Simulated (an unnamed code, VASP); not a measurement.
# One calculation of Pb2O, two programs

The input INCAR:

```
PREC     = Accurate       # precision mode
ENCUT    = 520            # plane-wave cutoff, eV
EDIFF    = 1E-6           # SCF threshold, eV
ISMEAR   = 0              # smearing method
SIGMA    = 0.1            # smearing width, eV
LREAL    = F              # projectors in reciprocal space
LASPH    = T              # aspherical terms in the spheres
NELM     = 100            # most SCF steps
ALGO     = Normal         # electronic algorithm
ISIF     = 2              # what is computed and relaxed
LWAVE    = F              # write WAVECAR
LCHARG   = F              # write CHGCAR
GGA      = PS             # functional
NBANDS   = 43             # bands
```

The input KPOINTS:

```
regular mesh
0
Gamma
  8 8 8
```

The input POSCAR:

```
Pb2O
1.0
    5.1555677662      0.0000000000      0.0000000000
    0.0000000000      5.1555677662      0.0000000000
    0.0000000000      0.0000000000      5.1555677662
Pb O
4 2
Direct
    0.2500000000      0.2500000000      0.2500000000
    0.7500000000      0.7500000000      0.2500000000
    0.2500000000      0.7500000000      0.7500000000
    0.7500000000      0.2500000000      0.7500000000
    0.0000000000      0.0000000000      0.0000000000
    0.5000000000      0.5000000000      0.5000000000
```

Input for the unnamed code:

```yaml
crystal:
  lattice:
    - [5.1555677662, 0.0, 0.0]
    - [0.0, 5.1555677662, 0.0]
    - [0.0, 0.0, 5.1555677662]
  atoms:
    - { symbol: Pb, position: [0.25, 0.25, 0.25] }
    - { symbol: Pb, position: [0.75, 0.75, 0.25] }
    - { symbol: Pb, position: [0.25, 0.75, 0.75] }
    - { symbol: Pb, position: [0.75, 0.25, 0.75] }
    - { symbol: O, position: [0.0, 0.0, 0.0] }
    - { symbol: O, position: [0.5, 0.5, 0.5] }
basis:
  ecutwfc: 420
kpoints:
  mp_grid: { grid: [8, 8, 8] }
hamiltonian:
  xc: pbesol
scf:
  occupations: { method: gaussian, width: 0.1 }
output:
  forces: true
  stress: true
  eigenvalues: true
  write_density: true
  write_potential: true
  elf: true
  volumetric_format: npy
```

Alike in both runs: task single point; functional PBEsol; k mesh 8 × 8 × 8; occupations gaussian, width 0.1 eV; no spin polarisation.

|  | VASP | unnamed code |
| --- | --- | --- |
| version | VASP 6.6.1 | unnamed code |
| potentials or method | VASP PAW PBE potentials, release 64 (Pb_d, O) | scalar-relativistic, plane waves, PAW |
| plane-wave cutoff (eV) | 520 | 420 |
| valence electrons in the cell | 68 | 68 |

```csv
,VASP,unnamed code,unnamed code less VASP
gap on the k mesh at the Fermi level (eV),none,none,-
pressure (GPa),9.2,9.2,-0.05
```

VASP's potentials were made for PBE, not for PBEsol. A gap of «none» marks a metal or a gap that the smearing closes.

Spin-orbit coupling is off throughout.

Cost of the runs:

- unnamed code: 17 s of wall time on 1 thread of an Arm Neoverse V2, started by `dft run input.yaml --threads 1 --pin off --max-ram 2560MiB --backend cpu --events-out ev --progress --plain --runs-dir out`.

Each time is that of a single run on a shared host, so it is rough. A time includes anything else that the run computed. The unnamed code was a development build. These times show the scale of the cost.
